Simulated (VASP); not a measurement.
# EuO (Fm-3m) in VASP: single point with LDA

Aim: the single point of EuO with LDA.

Program: VASP 6.6.1. These are calculated values, not measurements. Logs are shortened: lines on timing, memory, paths and dates and some standing lists are left out, and cuts for length are marked.

## Step 1: The cell of the first run

Symmetry: Fm-3m, No. 225, cubic system. The conventional cell has a = 5.218 Å, b = 5.218 Å, c = 5.218 Å, α = 90.00°, β = 90.00°, γ = 90.00°. Within 3.4 Å of Eu (site symmetry m-3m) lie 6 O at 2.61 Å. Within 3.4 Å of O (site symmetry m-3m) lie 6 Eu at 2.61 Å.

## Step 2: Single point, LDA, non-collinear spin, typed start, spin-orbit coupling

File POSCAR:

```
EuO
1.0
    0.0000000000      2.6092280000      2.6092280000
    2.6092280000      0.0000000000      2.6092280000
    2.6092280000      2.6092280000      0.0000000000
Eu O
1 1
Direct
    0.0000000000      0.0000000000      0.0000000000
    0.5000000000      0.5000000000      0.5000000000
```

File INCAR.step1:

```
  PREC = Accurate
  ENCUT = 520
  EDIFF = 1E-6
  ISMEAR = 1
  SIGMA = 0.0508
  LREAL = False
  LASPH = True
  NELM = 200
  ALGO = Normal
  ISIF = 2
  LWAVE = False
  LCHARG = True
  MAGMOM = 0 4.95 4.95 0 0 0
  LSORBIT = True
  GGA_COMPAT = False
  LORBMOM = True
  LMAXMIX = 6
  GGA = CA
  NBANDS = 35
  NEDOS = 2001
  LORBIT = 11
```

File KPOINTS.step1:

```
Automatic mesh
0
Gamma
  8 8 8
```

File INCAR.step2:

```
  PREC = Accurate
  ENCUT = 520
  EDIFF = 1E-6
  ISMEAR = -5
  SIGMA = 0.0508
  LREAL = False
  LASPH = True
  NELM = 200
  ALGO = Normal
  ISIF = 2
  LWAVE = False
  LCHARG = False
  MAGMOM = 0 4.95 4.95 0 0 0
  LORBIT = 11
  LSORBIT = True
  GGA_COMPAT = False
  LORBMOM = True
  LMAXMIX = 6
  GGA = CA
  NEDOS = 2001
  ICHARG = 11
```

File KPOINTS.step2:

```
Automatic mesh
0
Gamma
  12 12 12
```

Potentials or basis: VASP PAW PBE potentials, release 64 (Eu, O).

Started as:

```bash
$ cat potpaw_PBE.64/Eu/POTCAR potpaw_PBE.64/O/POTCAR > POTCAR
$ cp INCAR.step1 INCAR
$ cp KPOINTS.step1 KPOINTS
$ mpirun -np 1 vasp_ncl > vasp.out
$ cp INCAR.step2 INCAR
$ cp KPOINTS.step2 KPOINTS
$ mpirun -np 1 vasp_ncl > vasp.out
```

OUTCAR:

```text
PREC = Accurate
   ENCUT = 520
   EDIFF = 1E-6
   ISMEAR = -5
   LREAL = False
   LASPH = True
   NELM = 200
   ISIF = 2
   LORBIT = 11
   LSORBIT = True
   GGA = CA
   ICHARG = 11

 ion  position               nearest neighbor table
   1  0.000  0.000  0.000-   2 2.61   2 2.61   2 2.61   2 2.61   2 2.61   2 2.61
   2  0.500  0.500  0.500-   1 2.61   1 2.61   1 2.61   1 2.61   1 2.61   1 2.61

  LATTYP: Found a face centered cubic cell.
 ALAT       =     5.2184560000

  Lattice vectors:

 A1 = (   0.0000000000,   2.6092280000,   2.6092280000)
 A2 = (   2.6092280000,   0.0000000000,   2.6092280000)
 A3 = (   2.6092280000,   2.6092280000,   0.0000000000)

Analysis of symmetry for initial positions (statically):
=====================================================================
 Subroutine PRICEL returns:
 Original cell was already a primitive cell.

 Routine SETGRP: Setting up the symmetry group for a
 face centered cubic supercell.

 Subroutine GETGRP returns: Found 48 space group operations
 (whereof 48 operations were pure point group operations)
 out of a pool of 48 trial point group operations.

The static configuration has the point symmetry O_h .

Analysis of symmetry for dynamics (positions and initial velocities):
=====================================================================
 Subroutine PRICEL returns:
 Original cell was already a primitive cell.

 Routine SETGRP: Setting up the symmetry group for a
 face centered cubic supercell.

 Subroutine GETGRP returns: Found 48 space group operations
 (whereof 48 operations were pure point group operations)
 out of a pool of 48 trial point group operations.

The dynamic configuration has the point symmetry O_h .

Analysis of structural, dynamic, and magnetic symmetry:
=====================================================================
 Subroutine PRICEL returns:
 Original cell was already a primitive cell.

 Routine SETGRP: Setting up the symmetry group for a
 face centered cubic supercell.

 Subroutine GETGRP returns: Found  4 space group operations
 (whereof  4 operations were pure point group operations)
 out of a pool of 48 trial point group operations.

[... 1068 lines left out ...]
 -----------------------------------------------------------------------------------
    total drift:                                0.000000      0.000000     -0.000000

  FREE ENERGIE OF THE ION-ELECTRON SYSTEM (eV)
  ---------------------------------------------------
  free  energy   TOTEN  =       -23.4763982024 eV

  energy  without entropy=      -23.4763982024  energy(sigma->0) =      -23.47639820

 orbital moment (x)

 # of ion     p       d       f       tot
 ------------------------------------------------
  1         0.000  -0.000  -0.000  -0.000
  2         0.000   0.000   0.000   0.000
 ------------------------------------------------
            0.000  -0.000  -0.000  -0.000

 orbital moment (y)

 # of ion     p       d       f       tot
 ------------------------------------------------
  1        -0.008  -0.002  -0.217  -0.228
  2         0.003   0.000   0.000   0.003
 ------------------------------------------------
           -0.005  -0.002  -0.217  -0.225

 orbital moment (z)

 # of ion     p       d       f       tot
 ------------------------------------------------
  1        -0.008  -0.002  -0.217  -0.228
  2         0.003   0.000   0.000   0.003
 ------------------------------------------------
           -0.005  -0.002  -0.217  -0.225

 Spin-Orbit-Coupling matrix elements

 Ion:    1  E_soc:     -1.1582383
 l=   1
     0.0000000    -0.1514451    -0.1514654
    -0.1514451     0.0000000    -0.1514654
    -0.1514654    -0.1514654     0.0000000
 l=   2
     0.0000000    -0.0001386     0.0000000    -0.0001057    -0.0004766
    -0.0001386     0.0000000    -0.0004094    -0.0001386    -0.0001365
     0.0000000    -0.0004094     0.0000000    -0.0003581     0.0000000
    -0.0001057    -0.0001386    -0.0003581     0.0000000    -0.0001186
    -0.0004766    -0.0001365     0.0000000    -0.0001186     0.0000000
 l=   3
     0.0000000    -0.0035779     0.0000000     0.0000000     0.0000000    -0.0056176    -0.0235792
    -0.0035779     0.0000000    -0.0058359     0.0000000    -0.0093240    -0.0094138    -0.0055944
     0.0000000    -0.0058359     0.0000000    -0.0221971    -0.0023949    -0.0093523     0.0000000
     0.0000000     0.0000000    -0.0221971     0.0000000    -0.0156991     0.0000000     0.0000000
     0.0000000    -0.0093240    -0.0023949    -0.0156991     0.0000000    -0.0063668     0.0000000
    -0.0056176    -0.0094138    -0.0093523     0.0000000    -0.0063668     0.0000000    -0.0039082
    -0.0235792    -0.0055944     0.0000000     0.0000000     0.0000000    -0.0039082     0.0000000

 Ion:    2  E_soc:     -0.0005487
 l=   1
     0.0000000    -0.0001047    -0.0000848
    -0.0001047     0.0000000    -0.0000848
    -0.0000848    -0.0000848     0.0000000
 l=   2
     0.0000000     0.0000000     0.0000000     0.0000000     0.0000000
     0.0000000     0.0000000     0.0000000     0.0000000     0.0000000
     0.0000000     0.0000000     0.0000000     0.0000000     0.0000000
     0.0000000     0.0000000     0.0000000     0.0000000     0.0000000
     0.0000000     0.0000000     0.0000000     0.0000000     0.0000000
 l=   3
     0.0000000     0.0000000     0.0000000     0.0000000     0.0000000     0.0000000     0.0000000
     0.0000000     0.0000000     0.0000000     0.0000000     0.0000000     0.0000000     0.0000000
     0.0000000     0.0000000     0.0000000     0.0000000     0.0000000     0.0000000     0.0000000
     0.0000000     0.0000000     0.0000000     0.0000000     0.0000000     0.0000000     0.0000000
     0.0000000     0.0000000     0.0000000     0.0000000     0.0000000     0.0000000     0.0000000
     0.0000000     0.0000000     0.0000000     0.0000000     0.0000000     0.0000000     0.0000000
     0.0000000     0.0000000     0.0000000     0.0000000     0.0000000     0.0000000     0.0000000

 total charge

# of ion       s       p       d       f       tot
--------------------------------------------------
    1        2.022   5.735   0.374   6.608  14.738
    2        1.541   3.347   0.000   0.000   4.888
--------------------------------------------------
tot          3.563   9.082   0.374   6.608  19.626

 magnetization (x)

# of ion       s       p       d       f       tot
--------------------------------------------------
    1        0.000   0.000   0.000   0.000   0.000
    2        0.000   0.000   0.000   0.000   0.000
--------------------------------------------------
tot          0.000   0.000   0.000   0.000   0.000

 magnetization (y)

# of ion       s       p       d       f       tot
--------------------------------------------------
    1       -0.005  -0.055   0.082   4.606   4.628
    2       -0.002  -0.050   0.000   0.000  -0.052
--------------------------------------------------
tot         -0.007  -0.105   0.082   4.606   4.576

 magnetization (z)

# of ion       s       p       d       f       tot
--------------------------------------------------
    1       -0.005  -0.055   0.082   4.606   4.628
    2       -0.002  -0.050   0.000   0.000  -0.052
--------------------------------------------------
tot         -0.007  -0.105   0.082   4.606   4.576
```

Run time: 20 min. Hardware: 1 thread of AMD EPYC 9R45 (Zen 5), shared host; peak memory 0.85 GiB.

Results:

```yaml
Net_moment: 6.86 μB per cell
Valence_electrons_inside_the_program's_atomic_spheres: Eu 14.74; O 4.89
```

Moments on the atoms (μB; x, y, z):
```
Eu   0.00  4.63  4.63
O    0.00 -0.05 -0.05
```

Caveat: a cell with one magnetic atom can't hold antiferromagnetic order, which such compounds often take.
